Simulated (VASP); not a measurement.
The system is NiSO, a slab with vacuum.

```
Ni O S
1.0
     3.04822    0.00762    0.00000
    -1.51751    2.63602    0.00000
     0.00000    0.00000   28.72924
Ni O S
1 1 1
Direct
  0.00030 0.00000 0.31747
  0.33386 0.66666 0.34838
  0.66584 0.33333 0.27396
```

This cell differs from its parent crystal: shear xy strain +0.5%.

Base run:

```yaml
Program: VASP 6.6.1
Functional: r2SCAN
Potentials_or_basis: VASP PAW PBE potentials, release 64 (Ni, O, S)
Cutoff: 520 eV
k_mesh: 12 × 12 × 1
Occupations: gaussian, width 0.01 eV
Spin: no spin polarisation
```

Its results: band gap on the k mesh 0.51 eV (least direct gap 1.14 eV); largest force 0.038 eV/Å.

Problem. The run is repeated on the same cell with these changes: functional from r2SCAN to PBE; occupations from gaussian, width 0.01 eV to fermi-dirac, width 0.02 eV. What comes out?

Solution. Band gap on the k mesh 0.30 eV (least direct gap 0.93 eV); largest force 0.327 eV/Å.

Caveats: the run has no spin polarisation; the PAW data sets were made with another functional, which shifts forces and pressure a little (at least some runs).

A k mesh can miss the band edges.

Wall time of the runs with 3 atoms in the input: PBE single point, 4.2 min; r2SCAN single point, 16 min. They ran on one MPI rank of Intel Xeon 6975P-C (Granite Rapids). Launch command: `mpirun -np 1 vasp_std > vasp.out`. The times give a sense of scale, and aren't a controlled comparison. The hosts were shared with other jobs.
